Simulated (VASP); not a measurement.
Wanted: the native input for a VASP 6.6.1 run.

```
Task                   : single point
Functional             : PBE
Potentials or basis    : VASP PAW PBE potentials, release 64 (Ba_sv)
Cutoff                 : 520 eV
k mesh                 : 6 × 8 × 6
Occupations            : gaussian, width 0.1 eV
Spin                   : no spin polarisation
Dipole correction      : no
Further INCAR settings : ALGO = Fast; EDIFF = 1e-06; NBANDS = 28
```

The structure of Ba lies in POSCAR:

```
Ba
1.0
    7.1776314451      0.0000000000      0.0000000000
    0.0000000000      5.0509680123      0.0000000000
    0.0000000000      0.0000000000      7.0708636807
Ba
4
Direct
    0.5000000000      0.7501759962      0.2500000000
    0.5000000000      0.2498240038      0.7500000000
    0.0000000000      0.2501759962      0.2500000000
    0.0000000000      0.7498240038      0.7500000000
```

This cell differs from its parent crystal: biaxial strain in the a-b plane: +1.0 %.

One way to write it, as run:

INCAR

```
PREC = Accurate
ENCUT = 520
EDIFF = 1E-6
ISMEAR = 0
SIGMA = 0.1
LREAL = False
LASPH = True
NELM = 100
ALGO = Fast
ISIF = 2
LWAVE = False
LCHARG = False
GGA = PE
NBANDS = 28
```

KPOINTS

```
regular mesh
0
Gamma
  6 8 6
```

Potentials or basis: VASP PAW PBE potentials, release 64 (Ba_sv).

Launch:

```bash
$ cat potpaw_PBE.64/Ba_sv/POTCAR > POTCAR
$ mpirun -np 1 vasp_std > vasp.out
```

Results of the run:

```yaml
Pressure: -0.1 GPa
Band_gap_on_the_k_mesh: zero (bands 20 and 21 overlap by 1.00 eV)
```

Caveat: the cell differs from its parent crystal (biaxial strain in the a-b plane: +1.0 %); spin-orbit coupling is left out, which moves the levels of the heavy elements.

It took 17 min on 1 thread of Intel Xeon 8259CL, with other jobs on the host, peak memory 0.61 GiB.
